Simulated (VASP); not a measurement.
# C in VASP: further runs

Runs on C. Level: PBE+D3(BJ). Tasks: single point.

Everything below comes from runs of VASP 6.6.1. Logs are shortened: lines on timing, memory, paths and dates and some standing lists are left out, and cuts for length are marked.

## Step 1: The cell of the first run

The cell holds a slab with vacuum, 4 atoms: a = 2.466 Å, b = 2.466 Å, c = 17.500 Å, α = 90.00°, β = 90.00°, γ = 120.00°.

## Step 2: Single point, PBE+D3(BJ) (layers slid over each other)

File INCAR:

```
SYSTEM = C
ALGO     = Normal         ! electronic algorithm
DIPOL    = 0.5 0.5 0.357
EDIFF    = 1E-6           ! SCF threshold, eV
ENCUT    = 520            ! plane-wave cutoff, eV
GGA      = PE             ! functional
GGA_COMPAT= .FALSE.      
IDIPOL   = 3            
ISIF     = 2              ! what is computed and relaxed
ISMEAR   = 0              ! smearing method
IVDW     = 12             ! dispersion correction
LASPH    = .TRUE.         ! aspherical terms in the spheres
LCHARG   = .TRUE.         ! write CHGCAR
LDIPOL   = .TRUE.       
LELF     = .TRUE.         ! ELF
LREAL    = .FALSE.        ! projectors in reciprocal space
LVACPOTAV= .TRUE.       
LVHAR    = .TRUE.       
LWAVE    = .FALSE.        ! write WAVECAR
NBANDS   = 16             ! bands
NELM     = 120            ! most SCF steps
NELMDL   = -8           
PREC     = Accurate       ! precision mode
SIGMA    = 0.1            ! smearing width, eV
```

File KPOINTS:

```
k-points
0
G
  15 15 1
  0 0 0
```

File POSCAR:

```
C
1.0
    2.4657005876      0.0000000000      0.0000000000
   -1.2328502938      2.1353593470      0.0000000000
    0.0000000000      0.0000000000     17.5000000000
C
4
Direct
    0.3333333333      0.6666666667      0.2571428571
    0.6666666667      0.3333333333      0.2571428571
    0.6666666667      0.3333333333      0.4577142857
    0.3333333333      0.6666666667      0.4577142857
```

Potentials or basis: VASP PAW PBE potentials, release 64 (C).

The run is started by

```bash
> cat potpaw_PBE.64/C/POTCAR > POTCAR
> mpirun -np 1 vasp_std > vasp.out
```

OUTCAR:

```text
SYSTEM = C
   EDIFF = 1E-6
   ENCUT = 520
   GGA = PE
   ISIF = 2
   ISMEAR = 0
   IVDW = 12
   LASPH = .TRUE.
   LREAL = .FALSE.
   NELM = 120
   NELMDL = -8
   PREC = Accurate
 IVDW          = 12

 ion  position               nearest neighbor table
   1  0.333  0.667  0.257-   2 1.42   2 1.42   2 1.42
   2  0.667  0.333  0.257-   1 1.42   1 1.42   1 1.42
   3  0.667  0.333  0.458-   4 1.42   4 1.42   4 1.42
   4  0.333  0.667  0.458-   3 1.42   3 1.42   3 1.42

  LATTYP: Found a hexagonal cell.
 ALAT       =     2.4657005876
 C/A-ratio  =     7.0973743073

  Lattice vectors:

 A1 = (   2.4657005876,   0.0000000000,   0.0000000000)
 A2 = (  -1.2328502938,   2.1353593470,   0.0000000000)
 A3 = (   0.0000000000,   0.0000000000,  17.5000000000)

Analysis of symmetry for initial positions (statically):
=====================================================================
 Subroutine PRICEL returns:
 Original cell was already a primitive cell.

 Routine SETGRP: Setting up the symmetry group for a
 hexagonal supercell.

 Subroutine GETGRP returns: Found 24 space group operations
 (whereof 12 operations were pure point group operations)
 out of a pool of 24 trial point group operations.

The static configuration has the point symmetry C_6v.
 The point group associated with its full space group is D_6h.

Analysis of symmetry for dynamics (positions and initial velocities):
=====================================================================
 Subroutine PRICEL returns:
 Original cell was already a primitive cell.

 Routine SETGRP: Setting up the symmetry group for a
 hexagonal supercell.

 Subroutine GETGRP returns: Found 24 space group operations
 (whereof 12 operations were pure point group operations)
 out of a pool of 24 trial point group operations.

The dynamic configuration has the point symmetry C_6v.
 The point group associated with its full space group is D_6h.

 Subroutine INISYM returns: Found 24 space group operations
 (whereof 12 operations are pure point group operations),
 and found     1 'primitive' translations

----------------------------------------------------------------------------------------

                                     Primitive cell

  volume of cell :      92.1402

  direct lattice vectors                    reciprocal lattice vectors
     2.465700588  0.000000000  0.000000000     0.405564246  0.234152627  0.000000000
    -1.232850294  2.135359347  0.000000000     0.000000000  0.468305253  0.000000000
     0.000000000  0.000000000 17.500000000     0.000000000  0.000000000  0.057142857

  length of vectors
     2.465700588  2.465700588 17.500000000     0.468305253  0.468305253  0.057142857

  position of ions in fractional coordinates (direct lattice)
     0.333333333  0.666666667  0.257142857
     0.666666667  0.333333333  0.257142857
     0.666666667  0.333333333  0.457714286
     0.333333333  0.666666667  0.457714286

  ion indices of the primitive-cell ions
   primitive index   ion index
                 1           1
                 2           2
                 3           3
                 4           4

----------------------------------------------------------------------------------------

 KPOINTS: k-points

Automatic generation of k-mesh.
 Grid dimensions read from file:
 generate k-points for:   15   15    1

 Generating k-lattice:

  Cartesian coordinates                     Fractional coordinates (reciprocal lattice)
     0.027037616  0.015610175  0.000000000     0.066666667  0.000000000  0.000000000
     0.000000000  0.031220350  0.000000000     0.000000000  0.066666667  0.000000000
     0.000000000  0.000000000  0.057142857     0.000000000  0.000000000  1.000000000

  Length of vectors
     0.031220350  0.031220350  0.057142857

  Shift w.r.t. Gamma in fractional coordinates (k-lattice)
     0.000000000  0.000000000  0.000000000

 Subroutine IBZKPT returns following result:
 ===========================================

 Found     27 irreducible k-points:

 Following reciprocal coordinates:
            Coordinates               Weight
  0.000000  0.000000  0.000000      1.000000
  0.066667  0.000000  0.000000      6.000000
  0.133333  0.000000  0.000000      6.000000
  0.200000  0.000000  0.000000      6.000000
  0.266667  0.000000  0.000000      6.000000
  0.333333  0.000000  0.000000      6.000000
[... 16 lines left out ...]
  0.333333  0.200000  0.000000     12.000000
  0.400000  0.200000  0.000000      6.000000
 [... further k-points ...]
   k-points           NKPTS =     27   k-points in BZ     NKDIM =     27   number of bands    NBANDS=     16
   number of dos      NEDOS =    301   number of ions     NIONS =      4
   total plane-waves  NPLWV =  45360
   dimension x,y,z NGX =    18 NGY =   18 NGZ =  140
   dimension x,y,z NGXF=    36 NGYF=   36 NGZF=  280
   ions per type =               4
   NGX,Y,Z   is equivalent  to a cutoff of  12.14, 12.14, 13.30 a.u.
   NGXF,Y,Z  is equivalent  to a cutoff of  24.27, 24.27, 26.60 a.u.
 SYSTEM =  C
   PREC   = accura    normal or accurate (medium, high low for compatibility)
   ISTART =      0    job   : 0-new  1-cont  2-samecut
   ICHARG =      2    charge: 1-file 2-atom 10-const
   ISPIN  =      1    spin polarized calculation?
   LNONCOLLINEAR =      F non collinear calculations
   LSORBIT =      F    spin-orbit coupling
   LASPH  =      T    aspherical Exc in radial PAW
   ENCUT  =  520.0 eV  38.22 Ry    6.18 a.u.   4.58  4.58 32.54*2*pi/ulx,y,z
   NELM   =    120;   NELMIN=  2; NELMDL= -8     # of ELM steps
   EDIFF  = 0.1E-05   stopping-criterion for ELM
   LREAL  =      F    real-space projection
   EDIFFG = 0.1E-04   stopping-criterion for IOM
   NSW    =      0    number of steps for IOM
   IBRION =     -1    ionic relax: 0-MD 1-quasi-New 2-CG
   NFREE  =      0    steps in history (QN), initial steepest desc. (CG)
   ISIF   =      2    stress and relaxation
   ISYM   =      2    0-nonsym 1-usesym 2-fastsym
   POTIM  = 0.5000    time-step for ionic-motion
   TEBEG  =    0.0;   TEEND  =   0.0 temperature during run
   PSTRESS=    0.0 pullay stress
   NELECT =      16.0000    total number of electrons
   NUPDOWN=      -1.0000    fix difference up-down
   EMIN   =  10.00;   EMAX   =-10.00  energy-range for DOS
   EFERMI =   0.00;   METHOD = LEGACY
   ISMEAR =     0;   SIGMA  =   0.10  broadening in eV -4-tet -1-fermi 0-gaus
   EFERMI_NEDOS =   21; number of points for ismear=-14 and -15
   IALGO  =     38    algorithm
   IMIX   =      4    mixing-type and parameters
     AMIX     =   0.40;   BMIX     =  1.00
     AMIX_MAG =   1.60;   BMIX_MAG =  1.00
  volume/ion in A,a.u.               =      23.04       155.45
  Fermi-wavevector in a.u.,A,eV,Ry     =   0.913338  1.725959 11.349803  0.834187
  Thomas-Fermi vector in A             =   2.037838
   LORBIT       =      0    0 simple, 1 ext, 2 COOP (PROOUT), +10 PAW based schemes
   GGA     = PE    functional components
   LHFCALC =     F    Hartree Fock is set to
   AEXX    =    0.0000 exact exchange contribution
   IVDW    =    12    specifies the selected vdW correction
   LEPSILON=     F    determine dielectric tensor
   LRPA    =     F    only Hartree local field effects (RPA)
 non-spin polarized calculation
 Gauss-broadening in eV      SIGMA  =   0.10
  energy-cutoff  :      520.00
  volume of cell :       92.14
 maximum number of plane-waves:      2521
   NGX =  9   NGY =  9   NGZ = 65

 dipolmoment           0.000000      0.000000      0.000355 electrons x Angstroem

 number of electron      15.9999997 magnetization

 dipolmoment           0.000000      0.000000     -0.000003 electrons x Angstroem

 Free energy of the ion-electron system (eV)
  ---------------------------------------------------
  ext. energy  EPLUGINS =         0.00000000
  ---------------------------------------------------
  free energy    TOTEN  =       -36.87373909 eV

  energy without entropy =      -36.87373639  energy(sigma->0) =      -36.87373774

 E-fermi :  -0.8252     XC(G=0):  -4.4590

 val. band max:       -1.0823839715   @ k =   0.3333   0.3333   0.0000
 cond. band min:      -0.5680746407   @ k =   0.3333   0.3333   0.0000
 fundamental gap:      0.5143093307
 Fermi energy:        -0.8252292777

 k-point     1 :       0.0000    0.0000    0.0000
  band No.  band energies     occupation
      1     -20.3993      2.00000
      2     -20.2935      2.00000
      3      -8.8257      2.00000
      4      -8.0490      2.00000
      5      -3.8688      2.00000
      6      -3.8688      2.00000
[... 8 lines left out ...]
     15       7.4718      0.00000
     16       7.5066      0.00000

 k-point     2 :       0.0667    0.0000    0.0000
  band No.  band energies     occupation
      1     -20.2939      2.00000
      2     -20.1887      2.00000
      3      -8.6989      2.00000
      4      -7.9252      2.00000
      5      -4.2946      2.00000
      6      -4.2806      2.00000
[... 8 lines left out ...]
     15       7.5589      0.00000
     16       7.9230      0.00000

 k-point     3 :       0.1333    0.0000    0.0000
  band No.  band energies     occupation
      1     -19.9783      2.00000
      2     -19.8753      2.00000
      3      -8.3205      2.00000
      4      -7.5561      2.00000
      5      -5.4256      2.00000
      6      -5.4050      2.00000
[... 8 lines left out ...]
     15       7.5839      0.00000
     16       8.8538      0.00000

 k-point     4 :       0.2000    0.0000    0.0000
  band No.  band energies     occupation
      1     -19.4550      2.00000
      2     -19.3554      2.00000
      3      -7.6971      2.00000
      4      -6.9766      2.00000
      5      -6.9539      2.00000
      6      -6.9427      2.00000
[... 8 lines left out ...]
     15       7.4649      0.00000
     16       7.6114      0.00000

 k-point     5 :       0.2667    0.0000    0.0000
  band No.  band energies     occupation
      1     -18.7282      2.00000
      2     -18.6331      2.00000
      3      -8.7121      2.00000
      4      -8.6740      2.00000
      5      -6.8431      2.00000
      6      -6.1198      2.00000
[... 8 lines left out ...]
     15       7.1834      0.00000
     16       7.8104      0.00000

 k-point     6 :       0.3333    0.0000    0.0000
  band No.  band energies     occupation
      1     -17.8056      2.00000
      2     -17.7161      2.00000
      3     -10.4801      2.00000
      4     -10.4329      2.00000
      5      -6.6149      2.00000
      6      -6.5979      2.00000
[... 8 lines left out ...]
     15       7.5124      0.00000
     16       8.9423      0.00000
[... 267 lines left out ...]
 k-point    21 :       0.2000    0.2000    0.0000
  band No.  band energies     occupation
      1     -17.6043      2.00000
      2     -17.5161      2.00000
      3      -9.7864      2.00000
      4      -9.7441      2.00000
      5      -8.3043      2.00000
      6      -8.2727      2.00000
[... 8 lines left out ...]
     15       9.5439      0.00000
     16       9.9150      0.00000

 k-point    22 :       0.2667    0.2000    0.0000
  band No.  band energies     occupation
      1     -16.6063      2.00000
      2     -16.5240      2.00000
      3     -11.0716      2.00000
      4     -11.0221      2.00000
      5      -9.1245      2.00000
      6      -9.0893      2.00000
[... 8 lines left out ...]
     15      10.0907      0.00000
     16      10.3039      0.00000

 k-point    23 :       0.3333    0.2000    0.0000
  band No.  band energies     occupation
      1     -15.4599      2.00000
      2     -15.3839      2.00000
      3     -12.4985      2.00000
      4     -12.4413      2.00000
      5      -9.5517      2.00000
      6      -9.5149      2.00000
[... 8 lines left out ...]
     15      10.1741      0.00000
     16      11.0257      0.00000

 k-point    24 :       0.4000    0.2000    0.0000
  band No.  band energies     occupation
      1     -14.5314      2.00000
      2     -14.4590      2.00000
      3     -13.5363      2.00000
      4     -13.4751      2.00000
      5      -9.6846      2.00000
      6      -9.6473      2.00000
[... 8 lines left out ...]
     15      10.9637      0.00000
     16      11.2634      0.00000

 [... further k-points ...]

------------------------ aborting loop because EDIFF is reached ----------------------------------------

 Edisp (eV)   -0.46479

 E8    (eV) :    -0.1383

  FORCE on cell =-STRESS in cart. coord.  units (eV):
  Direction    XX          YY          ZZ          XY          YZ          ZX
  --------------------------------------------------------------------------------------
  -------------------------------------------------------------------------------------
  Total       0.09248     0.09248     0.04307    -0.00000    -0.00000     0.00000
  in kB       1.60812     1.60812     0.74884    -0.00000    -0.00000     0.00000
  external pressure =        1.32 kB  Pullay stress =        0.00 kB

 VOLUME and BASIS-vectors are now :
 -----------------------------------------------------------------------------
  energy-cutoff  :      520.00
  volume of cell :       92.14
      direct lattice vectors                 reciprocal lattice vectors
     2.465700588  0.000000000  0.000000000     0.405564246  0.234152627  0.000000000
    -1.232850294  2.135359347  0.000000000     0.000000000  0.468305253  0.000000000
     0.000000000  0.000000000 17.500000000     0.000000000  0.000000000  0.057142857

 POSITION                                       TOTAL-FORCE (eV/Angst)
 -----------------------------------------------------------------------------------
     -0.00000      1.42357      4.50000        -0.000000      0.000000     -0.009619
      1.23285      0.71179      4.50000         0.000000      0.000000     -0.009619
      1.23285      0.71179      8.01000         0.000000     -0.000000      0.009619
     -0.00000      1.42357      8.01000        -0.000000      0.000000      0.009619
 -----------------------------------------------------------------------------------
    total drift:                                0.000000      0.000000     -0.000080

  FREE ENERGIE OF THE ION-ELECTRON SYSTEM (eV)
  ---------------------------------------------------
  free  energy   TOTEN  =       -37.3385249662 eV

  energy  without entropy=      -37.3385222721  energy(sigma->0) =      -37.33852362

 vacuum level on the upper side and lower side of the slab         3.442         3.442
```

It took 73 s on 1 thread of Intel Xeon 8481C, shared host; peak memory 0.21 GiB.

What came out:

- Free energy: -37.3385 eV
- Largest force: 0.010 eV/Å
- Dispersion energy per atom: -0.116 eV

Forces in eV/Å, atoms in the order of the input:
```
C    0.000  0.000 -0.010
C    0.000  0.000 -0.010
C    0.000  0.000  0.010
C    0.000  0.000  0.010
```

Caveat: the cell differs from its parent crystal (layers slid over each other).

[end of part 1 of 2]
